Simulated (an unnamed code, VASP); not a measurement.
HfAl2N3: VASP beside the unnamed code

```xyz
12
Lattice="3.3980 0.0000 0.0000 -1.6990 2.9428 0.0000 0.0000 0.0000 16.3471" Properties=species:S:1:pos:R:3 pbc="T T T"
Hf    1.6990    0.9809   13.6187
Hf    0.0000    1.9619   16.3432
Al    1.6990    0.9809    2.7206
Al    1.6990    0.9809    8.1697
Al    0.0000    1.9619    5.4451
Al    0.0000    1.9619   10.8942
N     1.6990    0.9809    4.7990
N     1.6990    0.9809   10.2481
N     1.6990    0.9809   15.6971
N     0.0000    1.9619    2.0745
N     0.0000    1.9619    7.5235
N     0.0000    1.9619   12.9726
```

Alike in both runs: task single point; functional PBE; k mesh 6 × 6 × 1; occupations gaussian, width 0.1 eV; no spin polarisation.

|  | VASP | unnamed code |
| --- | --- | --- |
| version | VASP 6.6.1 | unnamed code |
| potentials or method | VASP PAW PBE potentials, release 64 (Hf_pv, Al, N) | scalar-relativistic, plane waves, PAW |
| plane-wave cutoff (eV) | 520 | 420 |
| valence electrons in the cell | 62 | 94 |

|  | VASP | unnamed code | unnamed code less VASP |
| --- | --- | --- | --- |
| gap on the k mesh at the Fermi level (eV) | none | none | - |
| pressure (GPa) | -12.5 | -12.1 | +0.40 |
| traceless stress, the component that is largest in VASP (GPa) | 1.32 | 1.37 | +0.057 |
| rms of the force components (eV/Å) | 0.622 | 0.634 | +0.0117 |

Atom by atom the forces differ by 0.012 eV/Å (rms over components). A gap of «none» marks a metal or a gap that the smearing closes. The functional is the same, so the differences come from potentials, cutoffs and numerics. VASP's potentials hold 62 valence electrons a cell and the unnamed code's 94, so a difference there can come from the potentials and not from the codes.

The k mesh is coarse, so the values compare programs but aren't converged. Neither program's run includes spin-orbit coupling.

Time and hardware:

- unnamed code: 14 s of wall time on 1 thread of an Intel Xeon at 2.5 GHz (Skylake/Cascade Lake), started by `dft run input.yaml --threads 1 --pin off --max-ram 2560MiB --backend cpu --events-out ev --progress --plain --runs-dir out`.

Each time is that of a single run on a shared host, so it is rough. A time includes anything else that the run computed. The unnamed code was a development build. These times show the scale of the cost.
